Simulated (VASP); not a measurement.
# Al5P2 (P-1) in VASP: single point with PBE

Aim: the single point of Al5P2 with PBE.

Program: VASP 6.6.1. These are calculated values, not measurements. Logs are shortened: lines on timing, memory, paths and dates and some standing lists are left out, and cuts for length are marked.

**1. The cell of the first run**

The typed cell holds 7 atoms: a = 4.940 Å, b = 5.058 Å, c = 5.383 Å, α = 79.48°, β = 98.39°, γ = 91.17°.

The cell was generated, and may not be a known phase.

**2. Single point, PBE**

File INCAR:

```
ALGO     = Normal         # electronic algorithm
EDIFF    = 1E-6           # SCF threshold, eV
ENCUT    = 500            # plane-wave cutoff, eV
GGA      = PE             # functional
GGA_COMPAT= F            
ISIF     = 2              # what is computed and relaxed
ISMEAR   = 0              # smearing method
LASPH    = T              # aspherical terms in the spheres
LCHARG   = F              # write CHGCAR
LREAL    = F              # projectors in reciprocal space
LWAVE    = F              # write WAVECAR
NBANDS   = 22             # bands
NELM     = 120            # most SCF steps
PREC     = Accurate       # precision mode
SIGMA    = 0.2            # smearing width, eV
```

File KPOINTS:

```
k-points
0
Gamma
  4 4 3
```

File POSCAR:

```
Al5P2
1.0
    4.9037305656     -0.5303028782     -0.2666331164
    0.4128362657      5.0188274195     -0.4772397281
   -0.3474477203      1.5097675586      5.1556543147
Al P
5 2
Direct
    0.0000000000      0.0000000000      0.5000000000
    0.0000000000      0.5000000000      0.0000000000
    0.4802341922      0.0266660534      0.2417223704
    0.5197658078      0.9733339466      0.7582776296
    0.0000000000      0.5000000000      0.5000000000
    0.0000000000      0.0000000000      0.0000000000
    0.5000000000      0.5000000000      0.0000000000
```

Potentials or basis: VASP PAW PBE potentials, release 64 (Al, P).

Launch:

```bash
$ cat potpaw_PBE.64/Al/POTCAR potpaw_PBE.64/P/POTCAR > POTCAR
$ mpirun -np 1 vasp_std > vasp.out
```

OUTCAR:

```text
EDIFF = 1E-6
   ENCUT = 500
   GGA = PE
   ISIF = 2
   ISMEAR = 0
   LASPH = T
   LREAL = F
   NELM = 120
   PREC = Accurate

 ion  position               nearest neighbor table
   1  0.000  0.000  0.500-   5 2.53   5 2.53   6 2.69   6 2.69   4 2.73   3 2.73   4 2.91   3 2.91
                             2 3.34   2 3.34
   2  0.000  0.500  0.000-   7 2.47   7 2.47   6 2.53   6 2.53   5 2.69   5 2.69   1 3.34   1 3.34
                             3 3.35   4 3.35
   3  0.480  0.027  0.242-   7 2.51   6 2.55   4 2.70   4 2.72   1 2.73   1 2.91   6 3.06   2 3.35

   4  0.520  0.973  0.758-   7 2.51   6 2.55   3 2.70   3 2.72   1 2.73   1 2.91   6 3.06   2 3.35

   5  0.000  0.500  0.500-   1 2.53   1 2.53   2 2.69   2 2.69
   6  0.000  0.000  0.000-   2 2.53   2 2.53   4 2.55   3 2.55   1 2.69   1 2.69   4 3.06   3 3.06

   7  0.500  0.500  0.000-   2 2.47   2 2.47   4 2.51   3 2.51

  LATTYP: Found a triclinic cell.
 ALAT       =     5.0583416459
 B/A-ratio  =     1.3833737168
 C/A-ratio  =     1.5601662372
 COS(alpha) =     0.0016964392
 COS(beta)  =     0.5291446596
 COS(gamma) =     0.7084673967

  Lattice vectors:

 A1 = (   0.4128362657,   5.0188274195,  -0.4772397281)
 A2 = (   5.3165668313,   4.4885245413,  -0.7438728445)
 A3 = (  -4.1434465796,   4.0393627391,  -5.3662609264)

Analysis of symmetry for initial positions (statically):
=====================================================================
 Subroutine PRICEL returns:
 Original cell was already a primitive cell.

 Routine SETGRP: Setting up the symmetry group for a
 triclinic supercell.

 Subroutine GETGRP returns: Found  2 space group operations
 (whereof  2 operations were pure point group operations)
 out of a pool of  2 trial point group operations.

The static configuration has the point symmetry S_2 .

Analysis of symmetry for dynamics (positions and initial velocities):
=====================================================================
 Subroutine PRICEL returns:
 Original cell was already a primitive cell.

 Routine SETGRP: Setting up the symmetry group for a
 triclinic supercell.

 Subroutine GETGRP returns: Found  2 space group operations
 (whereof  2 operations were pure point group operations)
 out of a pool of  2 trial point group operations.

The dynamic configuration has the point symmetry S_2 .

 Subroutine INISYM returns: Found  2 space group operations
 (whereof  2 operations are pure point group operations),
 and found     1 'primitive' translations

----------------------------------------------------------------------------------------

                                     Primitive cell

  volume of cell :     130.8286

  direct lattice vectors                    reciprocal lattice vectors
     4.903730566 -0.530302878 -0.266633116     0.203287846 -0.015001502  0.018092889
     0.412836266  5.018827419 -0.477239728     0.017821062  0.192536665 -0.055180915
    -0.347447720  1.509767559  5.155654315     0.012162994  0.017046575  0.189789613

  length of vectors
     4.939523036  5.058341646  5.383390141     0.204641995  0.201079315  0.190941408

  position of ions in fractional coordinates (direct lattice)
     0.000000000  0.000000000  0.500000000
     0.000000000  0.500000000  0.000000000
     0.480234192  0.026666053  0.241722370
     0.519765808  0.973333947  0.758277630
     0.000000000  0.500000000  0.500000000
     0.000000000  0.000000000  0.000000000
     0.500000000  0.500000000  1.000000000

  ion indices of the primitive-cell ions
   primitive index   ion index
                 1           1
                 2           2
                 3           3
                 4           4
                 5           5
                 6           6
                 7           7

----------------------------------------------------------------------------------------

 KPOINTS: k-points

Automatic generation of k-mesh.
 Grid dimensions read from file:
 generate k-points for:    4    4    3

 Generating k-lattice:

  Cartesian coordinates                     Fractional coordinates (reciprocal lattice)
     0.050821961 -0.003750376  0.004523222     0.250000000  0.000000000  0.000000000
     0.004455266  0.048134166 -0.013795229    -0.000000000  0.250000000  0.000000000
     0.004054331  0.005682192  0.063263204     0.000000000  0.000000000  0.333333333

  Length of vectors
     0.051160499  0.050269829  0.063647136

  Shift w.r.t. Gamma in fractional coordinates (k-lattice)
     0.000000000  0.000000000  0.000000000

 Subroutine IBZKPT returns following result:
 ===========================================

 Found     26 irreducible k-points:

 Following reciprocal coordinates:
            Coordinates               Weight
  0.000000  0.000000  0.000000      1.000000
  0.250000  0.000000  0.000000      2.000000
  0.500000  0.000000  0.000000      1.000000
  0.000000  0.250000  0.000000      2.000000
  0.250000  0.250000 -0.000000      2.000000
  0.500000  0.250000 -0.000000      2.000000
[... 16 lines left out ...]
  0.000000 -0.250000  0.333333      2.000000
  0.250000 -0.250000  0.333333      2.000000
 [... further k-points ...]
   k-points           NKPTS =     26   k-points in BZ     NKDIM =     26   number of bands    NBANDS=     22
   number of dos      NEDOS =    301   number of ions     NIONS =      7
   total plane-waves  NPLWV =  57600
   dimension x,y,z NGX =    36 NGY =   40 NGZ =   40
   dimension x,y,z NGXF=    72 NGYF=   80 NGZF=   80
   ions per type =               5   2
   NGX,Y,Z   is equivalent  to a cutoff of  12.12, 13.15, 12.35 a.u.
   NGXF,Y,Z  is equivalent  to a cutoff of  24.23, 26.29, 24.71 a.u.
 SYSTEM =  unknown system
   PREC   = accura    normal or accurate (medium, high low for compatibility)
   ISTART =      0    job   : 0-new  1-cont  2-samecut
   ICHARG =      2    charge: 1-file 2-atom 10-const
   ISPIN  =      1    spin polarized calculation?
   LNONCOLLINEAR =      F non collinear calculations
   LSORBIT =      F    spin-orbit coupling
   LASPH  =      T    aspherical Exc in radial PAW
   ENCUT  =  500.0 eV  36.75 Ry    6.06 a.u.   9.01  9.22  9.82*2*pi/ulx,y,z
   NELM   =    120;   NELMIN=  2; NELMDL= -5     # of ELM steps
   EDIFF  = 0.1E-05   stopping-criterion for ELM
   LREAL  =      F    real-space projection
   EDIFFG = 0.1E-04   stopping-criterion for IOM
   NSW    =      0    number of steps for IOM
   IBRION =     -1    ionic relax: 0-MD 1-quasi-New 2-CG
   NFREE  =      0    steps in history (QN), initial steepest desc. (CG)
   ISIF   =      2    stress and relaxation
   ISYM   =      2    0-nonsym 1-usesym 2-fastsym
   POTIM  = 0.5000    time-step for ionic-motion
   TEBEG  =    0.0;   TEEND  =   0.0 temperature during run
   PSTRESS=    0.0 pullay stress
   NELECT =      25.0000    total number of electrons
   NUPDOWN=      -1.0000    fix difference up-down
   EMIN   =  10.00;   EMAX   =-10.00  energy-range for DOS
   EFERMI =   0.00;   METHOD = LEGACY
   ISMEAR =     0;   SIGMA  =   0.20  broadening in eV -4-tet -1-fermi 0-gaus
   EFERMI_NEDOS =   21; number of points for ismear=-14 and -15
   IALGO  =     38    algorithm
   IMIX   =      4    mixing-type and parameters
     AMIX     =   0.40;   BMIX     =  1.00
     AMIX_MAG =   1.60;   BMIX_MAG =  1.00
  volume/ion in A,a.u.               =      18.69       126.12
  Fermi-wavevector in a.u.,A,eV,Ry     =   0.942947  1.781911 12.097608  0.889149
  Thomas-Fermi vector in A             =   2.070606
   LORBIT       =      0    0 simple, 1 ext, 2 COOP (PROOUT), +10 PAW based schemes
   GGA     = PE    functional components
   LHFCALC =     F    Hartree Fock is set to
   AEXX    =    0.0000 exact exchange contribution
   IVDW    =     0    specifies the selected vdW correction
   LEPSILON=     F    determine dielectric tensor
   LRPA    =     F    only Hartree local field effects (RPA)
 non-spin polarized calculation
 Gauss-broadening in eV      SIGMA  =   0.20
  energy-cutoff  :      500.00
  volume of cell :      130.83
 maximum number of plane-waves:      3335
   NGX = 17   NGY = 19   NGZ = 19

 number of electron      25.0000000 magnetization

 Free energy of the ion-electron system (eV)
  ---------------------------------------------------
  ext. energy  EPLUGINS =         0.00000000
  ---------------------------------------------------
  free energy    TOTEN  =       -28.81763751 eV

  energy without entropy =      -28.79271892  energy(sigma->0) =      -28.80517822

 E-fermi :   6.6379     XC(G=0):  -9.7355

 val. band max:        6.6324499046   @ k =   0.2500   0.2500   0.3333
 cond. band min:       6.7278492939   @ k =   0.0000   0.0000   0.0000
 fundamental gap:      0.0953993893
 Fermi energy:         6.6378774310

 k-point     1 :       0.0000    0.0000    0.0000
  band No.  band energies     occupation
      1      -6.0744      2.00000
      2      -3.1574      2.00000
      3      -0.0201      2.00000
      4       0.3741      2.00000
      5       1.0680      2.00000
      6       1.2078      2.00000
[... 14 lines left out ...]
     21      11.0064      0.00000
     22      11.1706      0.00000

 k-point     2 :       0.2500    0.0000    0.0000
  band No.  band energies     occupation
      1      -5.7701      2.00000
      2      -3.6713      2.00000
      3      -0.0032      2.00000
      4       0.1362      2.00000
      5       0.9055      2.00000
      6       1.4764      2.00000
[... 14 lines left out ...]
     21      11.1927      0.00000
     22      12.1057      0.00000

 k-point     3 :       0.5000    0.0000    0.0000
  band No.  band energies     occupation
      1      -5.1399      2.00000
      2      -4.5403      2.00000
      3       0.1573      2.00000
      4       0.1677      2.00000
      5       1.5464      2.00000
      6       1.5916      2.00000
[... 14 lines left out ...]
     21      11.3883      0.00000
     22      11.4563      0.00000
[... 476 lines left out ...]
 k-point    23 :       0.0000   -0.2500    0.3333
  band No.  band energies     occupation
      1      -5.5499      2.00000
      2      -3.7268      2.00000
      3      -1.7604      2.00000
      4       0.4575      2.00000
      5       1.5111      2.00000
      6       2.1758      2.00000
[... 14 lines left out ...]
     21      11.3556      0.00000
     22      12.1058      0.00000

 k-point    24 :       0.2500   -0.2500    0.3333
  band No.  band energies     occupation
      1      -5.2868      2.00000
      2      -3.7706      2.00000
      3      -1.5880      2.00000
      4      -0.6911      2.00000
      5       0.7805      2.00000
      6       2.3907      2.00000
[... 14 lines left out ...]
     21      11.6528      0.00000
     22      12.1054      0.00000

 [... further k-points ...]

------------------------ aborting loop because EDIFF is reached ----------------------------------------

  FORCE on cell =-STRESS in cart. coord.  units (eV):
  Direction    XX          YY          ZZ          XY          YZ          ZX
  --------------------------------------------------------------------------------------
  -------------------------------------------------------------------------------------
  Total        0.0542786     -0.0409168     -0.1007292     -0.1004110     -0.2510946     -0.0326910
  in kB        0.6647164     -0.5010826     -1.2335687     -1.2296713     -3.0750019     -0.4003471
  external PRESSURE =      -0.3566450 kB  Pullay stress =       0.0000000 kB

 VOLUME and BASIS-vectors are now :
 -----------------------------------------------------------------------------
  energy-cutoff  :      500.00
  volume of cell :      130.83
      direct lattice vectors                 reciprocal lattice vectors
     4.903730566 -0.530302878 -0.266633116     0.203287846 -0.015001502  0.018092889
     0.412836266  5.018827419 -0.477239728     0.017821062  0.192536665 -0.055180915
    -0.347447720  1.509767559  5.155654315     0.012162994  0.017046575  0.189789613

 POSITION                                       TOTAL-FORCE (eV/Angst)
 -----------------------------------------------------------------------------------
     -0.17372      0.75488      2.57783        -0.000000      0.000000     -0.000000
      0.20642      2.50941     -0.23862        -0.000000      0.000000     -0.000000
      2.28196      0.24411      1.10546        -0.008811     -0.008894     -0.045671
      2.68716      5.75418      3.30632         0.008811      0.008894      0.045671
      0.03269      3.26430      2.33921        -0.000000      0.000000     -0.000000
      0.00000      0.00000      0.00000        -0.000000      0.000000     -0.000000
      2.65828      2.24426     -0.37194        -0.000000     -0.000000     -0.000000
 -----------------------------------------------------------------------------------
    total drift:                               -0.000000      0.000000     -0.000000

  FREE ENERGIE OF THE ION-ELECTRON SYSTEM (eV)
  ---------------------------------------------------
  free  energy   TOTEN  =       -28.8176375141 eV

  energy  without entropy=      -28.7927189229  energy(sigma->0) =      -28.80517822
```

It took 93 s on 1 thread of Intel Xeon (Emerald Rapids), shared host; peak memory 0.24 GiB.

Results:

- Free energy: -28.8176 eV
- Pressure: 0.0 GPa
- Largest force: 0.047 eV/Å
- Band gap on the k mesh: zero (an odd number of electrons rules out a gap without spin polarisation)

Forces on the atoms (eV/Å):
```
Al   0.000  0.000  0.000
Al   0.000  0.000  0.000
Al  -0.009 -0.009 -0.046
Al   0.009  0.009  0.046
Al   0.000  0.000  0.000
P    0.000  0.000  0.000
P    0.000  0.000  0.000
```

Levels at points of the mesh, in eV from the Fermi level:
```
           k point  band 9  band 10  band 11  band 12  band 13  band 14  band 15  band 16  band 17  band 18
(0.00, 0.00, 0.00)   -2.30    -1.95    -1.42    -1.19    -0.86     0.09     0.31     1.54     1.71     2.64
(0.50, 0.00, 0.00)   -3.37    -2.82    -1.84    -1.07     0.27     0.73     1.27     1.76     1.98     3.06
(0.00, 0.50, 0.00)   -3.45    -2.92    -1.13    -0.83    -0.16     0.57     1.21     1.90     2.01     2.87
(0.50, 0.50, 0.00)   -2.08    -1.97    -1.82    -0.84    -0.43    -0.26     2.29     2.96     3.10     3.17
```

Caveat: the k points lie up to 0.40 Å⁻¹ apart, too coarse for converged energies and pressures of a metal.

The gap in the log of VASP goes by the Fermi energy; the results here count the filled bands.